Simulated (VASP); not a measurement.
A run of VASP 6.6.1 is set up as follows.

The input INCAR:

```
SYSTEM = TiSi12N16
PREC = Accurate
ENCUT = 520
EDIFF = 1E-6
ISMEAR = -1
SIGMA = 0.01
LREAL = Auto
LASPH = .TRUE.
NELM = 120
ALGO = Normal
ISIF = 2
LWAVE = .FALSE.
LCHARG = .TRUE.
GGA = PE
LELF = .TRUE.
LVHAR = .TRUE.
NBANDS = 90
GGA_COMPAT = .FALSE.
ISYM = -1
```

File KPOINTS:

```
explicit points
1
Reciprocal
  0.25000000   0.25000000   0.25000000 1
```

Contents of POSCAR:

```
TiSi12N16
1.0
    7.6633883341      0.0000000029      0.0000000000
   -3.8316941696      6.6366889750      0.0000000000
    0.0000000000      0.0000000000      5.8522780000
Si N Ti
12 16 1
Direct
    0.2321389708      0.8224569000      0.3768739329
    0.4021833257      0.2296253149      0.1291755523
    0.8273796520      0.5960856102      0.1274008513
    0.1748218474      0.4076681600      0.3774673867
    0.5906100396      0.7666664849      0.3743788803
    0.7676510537      0.1708015684      0.1275686100
    0.2299889758      0.8259887941      0.8710503822
    0.4068889124      0.2300223684      0.6243101637
    0.8227119743      0.5889283524      0.6211557392
    0.1705429022      0.4010927081      0.8713098755
    0.5958485846      0.7672351187      0.8694885363
    0.7654530176      0.1742744352      0.6218015220
    0.3325491671      0.6650677267      0.3723862159
    0.6649543603      0.3316421936      0.1269915535
    0.9705282085      0.6627147522      0.3775077058
    0.2867098566      0.9652800741      0.1268386746
    0.6748204765      0.7074041436      0.1245742914
    0.3313797814      0.3028802975      0.3806635040
    0.0323652308      0.3229791667      0.1266328137
    0.6913685127      0.0264328651      0.3769273497
    0.3328895948      0.6652928065      0.8716694450
    0.6649495203      0.3315646733      0.6262590460
    0.9652890509      0.6735429607      0.8718627368
    0.3063091825      0.9703050963      0.6216945792
    0.6660286107      0.6935663598      0.6178395006
    0.3225173180      0.2890832251      0.8742405113
    0.0271463895      0.3337437698      0.6213066600
    0.7108302855      0.0315149563      0.8718389594
   -0.0014607079     -0.0019333576     -0.0007949036
```

Potentials or basis: VASP PAW PBE potentials, release 64 (Si, N, Ti_sv).

Run with:

```console
$ cat potpaw_PBE.64/Si/POTCAR potpaw_PBE.64/N/POTCAR potpaw_PBE.64/Ti_sv/POTCAR > POTCAR
$ mpirun -np 1 vasp_std > vasp.out
```

Problem. Predict the pressure.

Solution. 2.7 GPa.

Problem. Estimate the largest force.

Solution. 0.015 eV/Å.

Forces in eV/Å, atoms in the order of the input:
```
Si   0.003 -0.005 -0.004
Si  -0.006 -0.006 -0.005
Si   0.000 -0.001 -0.002
Si   0.003  0.001 -0.002
Si   0.002  0.003 -0.005
Si   0.004  0.001 -0.003
Si  -0.001 -0.002  0.000
Si  -0.004 -0.005  0.003
Si  -0.002 -0.002  0.001
Si  -0.001 -0.014  0.002
Si  -0.012  0.001  0.001
Si   0.002  0.001  0.002
N   -0.001  0.000  0.002
N    0.000  0.001  0.000
N   -0.006  0.007 -0.002
N    0.000  0.004 -0.001
N   -0.001 -0.007  0.001
N   -0.003  0.000  0.001
N   -0.002  0.007  0.001
N   -0.001 -0.005  0.000
N    0.004  0.005  0.000
N   -0.001  0.003 -0.003
N   -0.001 -0.003  0.002
N   -0.001  0.005  0.002
N    0.006  0.005  0.004
N    0.007  0.011 -0.004
N    0.001 -0.001 -0.002
N    0.004 -0.006 -0.001
Ti   0.003  0.004  0.014
```

Run time: the PBE single point behind this (29 atoms in its input) needed 52 s on one MPI rank of Intel Xeon 6975P-C (Granite Rapids). The host was shared with other jobs.
